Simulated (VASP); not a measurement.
# CdH2O2 (P-3m1) in VASP: a series of runs

Runs on CdH2O2. Level: PBEsol. Tasks: single point.

Program: VASP 6.6.1. These are calculated values, not measurements. Logs are shortened: lines on timing, memory, paths and dates and some standing lists are left out, and cuts for length are marked.

## (1) The cell of the first run

The structure is trigonal, space group P-3m1 (No. 164). The conventional cell has a = 3.564 Å, b = 3.564 Å, c = 4.518 Å, α = 90.00°, β = 90.00°, γ = 120.00°. Cd (site symmetry -3m) has 6 O at 2.33 Å and 6 H at 2.89 Å within 3.1 Å. H (site symmetry 3m) has 1 O at 0.94 Å within 1.3 Å. O (site symmetry 3m) has 1 H at 0.94 Å within 1.3 Å.

## (2) Single point, PBEsol

Input file INCAR:

```
SYSTEM = CdH2O2
PREC     = Accurate       ! precision mode
ENCUT    = 520            ! plane-wave cutoff, eV
EDIFF    = 1E-6           ! SCF threshold, eV
ISMEAR   = 0              ! smearing method
SIGMA    = 0.05           ! smearing width, eV
LREAL    = .FALSE.        ! projectors in reciprocal space
LASPH    = .TRUE.         ! aspherical terms in the spheres
NELM     = 100            ! most SCF steps
ALGO     = Normal         ! electronic algorithm
ISIF     = 2              ! what is computed and relaxed
LWAVE    = .FALSE.        ! write WAVECAR
LCHARG   = .FALSE.        ! write CHGCAR
GGA      = PS             ! functional
NBANDS   = 21             ! bands
```

Input file KPOINTS:

```
Automatic mesh
0
G
  12 12 8
  0 0 0
```

Input file POSCAR:

```
CdH2O2
1.0
    3.5636898397      0.0000000000      0.0000000000
   -1.7818449199      3.0862459324      0.0000000000
    0.0000000000      0.0000000000      4.5183260645
Cd H O
1 2 2
Direct
    0.0000000000      0.0000000000      0.0000000000
    0.6666666667      0.3333333333      0.5509607200
    0.3333333333      0.6666666667      0.4490392800
    0.6666666667      0.3333333333      0.7593720000
    0.3333333333      0.6666666667      0.2406280000
```

Potentials or basis: VASP PAW PBE potentials, release 64 (Cd, H, O).

Launch:

```
$ cat potpaw_PBE.64/Cd/POTCAR potpaw_PBE.64/H/POTCAR potpaw_PBE.64/O/POTCAR > POTCAR
$ mpirun -np 1 vasp_std > vasp.out
```

OUTCAR:

```text
SYSTEM = CdH2O2
   PREC = Accurate
   ENCUT = 520
   EDIFF = 1E-6
   ISMEAR = 0
   LREAL = .FALSE.
   LASPH = .TRUE.
   NELM = 100
   ISIF = 2
   GGA = PS

 ion  position               nearest neighbor table
   1  0.000  0.000  0.000-   4 2.33   5 2.33   4 2.33   5 2.33   4 2.33   5 2.33
   2  0.667  0.333  0.551-   4 0.94
   3  0.333  0.667  0.449-   5 0.94
   4  0.667  0.333  0.759-   2 0.94   1 2.33   1 2.33   1 2.33
   5  0.333  0.667  0.241-   3 0.94   1 2.33   1 2.33   1 2.33

  LATTYP: Found a hexagonal cell.
 ALAT       =     3.5636898397
 C/A-ratio  =     1.2678785943

  Lattice vectors:

 A1 = (   3.5636898397,   0.0000000000,   0.0000000000)
 A2 = (  -1.7818449199,   3.0862459324,   0.0000000000)
 A3 = (   0.0000000000,   0.0000000000,   4.5183260645)

Analysis of symmetry for initial positions (statically):
=====================================================================
 Subroutine PRICEL returns:
 Original cell was already a primitive cell.

 Routine SETGRP: Setting up the symmetry group for a
 hexagonal supercell.

 Subroutine GETGRP returns: Found 12 space group operations
 (whereof 12 operations were pure point group operations)
 out of a pool of 24 trial point group operations.

The static configuration has the point symmetry D_3d.

Analysis of symmetry for dynamics (positions and initial velocities):
=====================================================================
 Subroutine PRICEL returns:
 Original cell was already a primitive cell.

 Routine SETGRP: Setting up the symmetry group for a
 hexagonal supercell.

 Subroutine GETGRP returns: Found 12 space group operations
 (whereof 12 operations were pure point group operations)
 out of a pool of 24 trial point group operations.

The dynamic configuration has the point symmetry D_3d.

 Subroutine INISYM returns: Found 12 space group operations
 (whereof 12 operations are pure point group operations),
 and found     1 'primitive' translations

----------------------------------------------------------------------------------------

                                     Primitive cell

  volume of cell :      49.6945

  direct lattice vectors                    reciprocal lattice vectors
     3.563689840  0.000000000  0.000000000     0.280608034  0.162009124  0.000000000
    -1.781844920  3.086245932  0.000000000     0.000000000  0.324018248  0.000000000
     0.000000000  0.000000000  4.518326065     0.000000000  0.000000000  0.221320902

  length of vectors
     3.563689840  3.563689840  4.518326065     0.324018248  0.324018248  0.221320902

  position of ions in fractional coordinates (direct lattice)
     0.000000000  0.000000000  0.000000000
     0.666666667  0.333333333  0.550960720
     0.333333333  0.666666667  0.449039280
     0.666666667  0.333333333  0.759372000
     0.333333333  0.666666667  0.240628000

  ion indices of the primitive-cell ions
   primitive index   ion index
                 1           1
                 2           2
                 3           3
                 4           4
                 5           5

----------------------------------------------------------------------------------------

 KPOINTS: Automatic mesh

Automatic generation of k-mesh.
 Grid dimensions read from file:
 generate k-points for:   12   12    8

 Generating k-lattice:

  Cartesian coordinates                     Fractional coordinates (reciprocal lattice)
     0.023384003  0.013500760  0.000000000     0.083333333  0.000000000  0.000000000
     0.000000000  0.027001521  0.000000000     0.000000000  0.083333333  0.000000000
     0.000000000  0.000000000  0.027665113     0.000000000  0.000000000  0.125000000

  Length of vectors
     0.027001521  0.027001521  0.027665113

  Shift w.r.t. Gamma in fractional coordinates (k-lattice)
     0.000000000  0.000000000  0.000000000

 Subroutine IBZKPT returns following result:
 ===========================================

 Found    131 irreducible k-points:

 Following reciprocal coordinates:
            Coordinates               Weight
  0.000000  0.000000  0.000000      1.000000
  0.083333 -0.000000  0.000000      6.000000
  0.166667 -0.000000  0.000000      6.000000
  0.250000 -0.000000  0.000000      6.000000
  0.333333 -0.000000  0.000000      6.000000
  0.416667 -0.000000  0.000000      6.000000
[... 16 lines left out ...]
  0.166667 -0.000000  0.125000      6.000000
  0.000000  0.166667  0.125000      6.000000
 [... further k-points ...]
   k-points           NKPTS =    131   k-points in BZ     NKDIM =    131   number of bands    NBANDS=     21
   number of dos      NEDOS =    301   number of ions     NIONS =      5
   total plane-waves  NPLWV =  28224
   dimension x,y,z NGX =    28 NGY =   28 NGZ =   36
   dimension x,y,z NGXF=    56 NGYF=   56 NGZF=   72
   ions per type =               1   2   2
   NGX,Y,Z   is equivalent  to a cutoff of  13.06, 13.06, 13.25 a.u.
   NGXF,Y,Z  is equivalent  to a cutoff of  26.12, 26.12, 26.49 a.u.
 SYSTEM =  CdH2O2
   PREC   = accura    normal or accurate (medium, high low for compatibility)
   ISTART =      0    job   : 0-new  1-cont  2-samecut
   ICHARG =      2    charge: 1-file 2-atom 10-const
   ISPIN  =      1    spin polarized calculation?
   LNONCOLLINEAR =      F non collinear calculations
   LSORBIT =      F    spin-orbit coupling
   LASPH  =      T    aspherical Exc in radial PAW
   ENCUT  =  520.0 eV  38.22 Ry    6.18 a.u.   6.63  6.63  8.40*2*pi/ulx,y,z
   NELM   =    100;   NELMIN=  2; NELMDL= -5     # of ELM steps
   EDIFF  = 0.1E-05   stopping-criterion for ELM
   LREAL  =      F    real-space projection
   EDIFFG = 0.1E-04   stopping-criterion for IOM
   NSW    =      0    number of steps for IOM
   IBRION =     -1    ionic relax: 0-MD 1-quasi-New 2-CG
   NFREE  =      0    steps in history (QN), initial steepest desc. (CG)
   ISIF   =      2    stress and relaxation
   ISYM   =      2    0-nonsym 1-usesym 2-fastsym
   POTIM  = 0.5000    time-step for ionic-motion
   TEBEG  =    0.0;   TEEND  =   0.0 temperature during run
   PSTRESS=    0.0 pullay stress
   NELECT =      26.0000    total number of electrons
   NUPDOWN=      -1.0000    fix difference up-down
   EMIN   =  10.00;   EMAX   =-10.00  energy-range for DOS
   EFERMI =   0.00;   METHOD = LEGACY
   ISMEAR =     0;   SIGMA  =   0.05  broadening in eV -4-tet -1-fermi 0-gaus
   EFERMI_NEDOS =   21; number of points for ismear=-14 and -15
   IALGO  =     38    algorithm
   IMIX   =      4    mixing-type and parameters
     AMIX     =   0.40;   BMIX     =  1.00
     AMIX_MAG =   1.60;   BMIX_MAG =  1.00
  volume/ion in A,a.u.               =       9.94        67.07
  Fermi-wavevector in a.u.,A,eV,Ry     =   1.319157  2.492846 23.676535  1.740176
  Thomas-Fermi vector in A             =   2.449076
   LORBIT       =      0    0 simple, 1 ext, 2 COOP (PROOUT), +10 PAW based schemes
   GGA     = PS    functional components
   LHFCALC =     F    Hartree Fock is set to
   AEXX    =    0.0000 exact exchange contribution
   IVDW    =     0    specifies the selected vdW correction
   LEPSILON=     F    determine dielectric tensor
   LRPA    =     F    only Hartree local field effects (RPA)
 non-spin polarized calculation
 Gauss-broadening in eV      SIGMA  =   0.05
  energy-cutoff  :      520.00
  volume of cell :       49.69
 maximum number of plane-waves:      1397
 NGX is ok and might be reduce to    28

 number of electron      25.9999998 magnetization

 Free energy of the ion-electron system (eV)
  ---------------------------------------------------
  ext. energy  EPLUGINS =         0.00000000
  ---------------------------------------------------
  free energy    TOTEN  =       -23.39417088 eV

  energy without entropy =      -23.39417088  energy(sigma->0) =      -23.39417088

 E-fermi :   0.1136     XC(G=0): -10.2117

 val. band max:       -0.1370046757   @ k =   0.5000  -0.0000   0.0000
 cond. band min:       1.4790683129   @ k =   0.0000   0.0000   0.0000
 fundamental gap:      1.6160729886
 Fermi energy:         0.1136199006

 k-point     1 :       0.0000    0.0000    0.0000
  band No.  band energies     occupation
      1     -18.7778      2.00000
      2     -17.7312      2.00000
      3      -7.7064      2.00000
      4      -6.5305      2.00000
      5      -6.5305      2.00000
      6      -5.8025      2.00000
[... 13 lines left out ...]
     20      14.8627      0.00000
     21      16.8804      0.00000

 k-point     2 :       0.0833   -0.0000    0.0000
  band No.  band energies     occupation
      1     -18.7516      2.00000
      2     -17.7432      2.00000
      3      -7.6435      2.00000
      4      -6.5385      2.00000
      5      -6.5013      2.00000
      6      -5.8218      2.00000
[... 13 lines left out ...]
     20      14.8699      0.00000
     21      16.7264      0.00000

 k-point     3 :       0.1667   -0.0000    0.0000
  band No.  band energies     occupation
      1     -18.6774      2.00000
      2     -17.7789      2.00000
      3      -7.4675      2.00000
      4      -6.5565      2.00000
      5      -6.4248      2.00000
      6      -5.8822      2.00000
[... 13 lines left out ...]
     20      15.0486      0.00000
     21      16.0279      0.00000

 k-point     4 :       0.2500   -0.0000    0.0000
  band No.  band energies     occupation
      1     -18.5673      2.00000
      2     -17.8351      2.00000
      3      -7.2260      2.00000
      4      -6.5512      2.00000
      5      -6.3356      2.00000
      6      -5.9857      2.00000
[... 13 lines left out ...]
     20      14.0939      0.00000
     21      15.2730      0.00000

 k-point     5 :       0.3333   -0.0000    0.0000
  band No.  band energies     occupation
      1     -18.4392      2.00000
      2     -17.9069      2.00000
      3      -7.0367      2.00000
      4      -6.4281      2.00000
      5      -6.2794      2.00000
      6      -6.1140      2.00000
[... 13 lines left out ...]
     20      13.2613      0.00000
     21      14.7687      0.00000

 k-point     6 :       0.4167   -0.0000    0.0000
  band No.  band energies     occupation
      1     -18.3179      2.00000
      2     -17.9859      2.00000
      3      -6.9799      2.00000
      4      -6.2631      2.00000
      5      -6.2380      2.00000
      6      -6.1271      2.00000
[... 13 lines left out ...]
     20      13.3015      0.00000
     21      14.5654      0.00000

 k-point     7 :       0.5000   -0.0000    0.0000
  band No.  band energies     occupation
      1     -18.2553      2.00000
      2     -18.0327      2.00000
      3      -6.9749      2.00000
      4      -6.2741      2.00000
      5      -6.2616      2.00000
      6      -5.8256      2.00000
[... 13 lines left out ...]
     20      13.2915      0.00000
     21      14.5315      0.00000
[... 291 lines left out ...]
      1     -18.7446      2.00000
      2     -17.7705      2.00000
      3      -7.6511      2.00000
      4      -6.5278      2.00000
      5      -6.5278      2.00000
      6      -5.8044      2.00000
[... 13 lines left out ...]
     20      15.5637      0.00000
     21      16.5262      0.00000

 k-point    21 :       0.0833   -0.0000    0.1250
  band No.  band energies     occupation
      1     -18.7195      2.00000
      2     -17.7813      2.00000
      3      -7.5915      2.00000
      4      -6.5469      2.00000
      5      -6.4943      2.00000
      6      -5.8217      2.00000
[... 13 lines left out ...]
     20      15.6883      0.00000
     21      16.1256      0.00000

 k-point    22 :       0.0000    0.0833    0.1250
  band No.  band energies     occupation
      1     -18.7200      2.00000
      2     -17.7806      2.00000
      3      -7.5967      2.00000
      4      -6.5377      2.00000
      5      -6.5039      2.00000
      6      -5.8256      2.00000
[... 13 lines left out ...]
     20      15.5153      0.00000
     21      16.7980      0.00000

 k-point    23 :       0.1667   -0.0000    0.1250
  band No.  band energies     occupation
      1     -18.6471      2.00000
      2     -17.8138      2.00000
      3      -7.4127      2.00000
      4      -6.5882      2.00000
      5      -6.4147      2.00000
      6      -5.8748      2.00000
[... 13 lines left out ...]
     20      15.0171      0.00000
     21      15.6553      0.00000

 k-point    24 :       0.0000    0.1667    0.1250
  band No.  band energies     occupation
      1     -18.6510      2.00000
      2     -17.8083      2.00000
      3      -7.4555      2.00000
      4      -6.5608      2.00000
      5      -6.4336      2.00000
      6      -5.8911      2.00000
[... 13 lines left out ...]
     20      15.4814      0.00000
     21      16.0611      0.00000

 [... further k-points ...]

------------------------ aborting loop because EDIFF is reached ----------------------------------------

  FORCE on cell =-STRESS in cart. coord.  units (eV):
  Direction    XX          YY          ZZ          XY          YZ          ZX
  --------------------------------------------------------------------------------------
  -------------------------------------------------------------------------------------
  Total       -0.7967128     -0.7967128      3.7466769      0.0000000     -0.0000000      0.0000000
  in kB      -25.6864661    -25.6864661    120.7949639      0.0000000     -0.0000000      0.0000000
  external PRESSURE =      23.1406773 kB  Pullay stress =       0.0000000 kB

 VOLUME and BASIS-vectors are now :
 -----------------------------------------------------------------------------
  energy-cutoff  :      520.00
  volume of cell :       49.69
      direct lattice vectors                 reciprocal lattice vectors
     3.563689840  0.000000000  0.000000000     0.280608034  0.162009124  0.000000000
    -1.781844920  3.086245932  0.000000000     0.000000000  0.324018248  0.000000000
     0.000000000  0.000000000  4.518326065     0.000000000  0.000000000  0.221320902

 POSITION                                       TOTAL-FORCE (eV/Angst)
 -----------------------------------------------------------------------------------
      0.00000      0.00000      0.00000         0.000000      0.000000      0.000000
      1.78184      1.02875      2.48942        -0.000000     -0.000000     -2.064485
     -0.00000      2.05750      2.02891         0.000000     -0.000000      2.064485
      1.78184      1.02875      3.43109        -0.000000     -0.000000      2.143922
     -0.00000      2.05750      1.08724         0.000000      0.000000     -2.143922
 -----------------------------------------------------------------------------------
    total drift:                                0.000000     -0.000000      0.000000

  FREE ENERGIE OF THE ION-ELECTRON SYSTEM (eV)
  ---------------------------------------------------
  free  energy   TOTEN  =       -23.3941708758 eV

  energy  without entropy=      -23.3941708758  energy(sigma->0) =      -23.39417088
```

Wall time 58 s (1 thread of Intel Xeon 6975P-C (Granite Rapids), shared host); peak memory 0.27 GiB.

Results:

```
Free energy            : -23.3942 eV
Pressure               : 2.3 GPa
Largest force          : 2.144 eV/Å
Band gap on the k mesh : 1.62 eV (least direct gap 2.03 eV)
```

Forces on the atoms (eV/Å):
```
Cd   0.000  0.000  0.000
H    0.000  0.000 -2.064
H    0.000  0.000  2.064
O    0.000  0.000  2.144
O    0.000  0.000 -2.144
```

Stress tensor (GPa, compression positive):
```
-2.57  0.00  0.00
 0.00 -2.57  0.00
 0.00  0.00 12.08
```

Levels at points of the mesh, in eV from the valence-band top:
```tsv
k point	band 9	band 10	band 11	band 12	band 13	band 14	band 15	band 16	band 17	band 18
(0.00, 0.00, 0.00)	-4.24	-1.07	-1.07	-0.41	-0.41	1.62	6.14	10.41	12.47	12.47
(0.50, 0.00, 0.00)	-3.67	-3.01	-2.37	-2.29	0.00	6.28	6.49	8.94	10.59	11.02
(0.00, 0.00, 0.50)	-4.95	-1.34	-1.34	-0.10	-0.10	4.21	4.33	11.48	11.89	12.45
(0.50, 0.00, 0.50)	-4.09	-2.35	-2.06	-1.78	-0.54	5.94	6.88	9.16	9.34	10.80
```

Caveat: the stress differs along the axes, from -3 to 12 GPa; the PAW data sets were made with another functional, which shifts forces and pressure a little. A k mesh can miss the band edges.

[end of part 1 of 2]
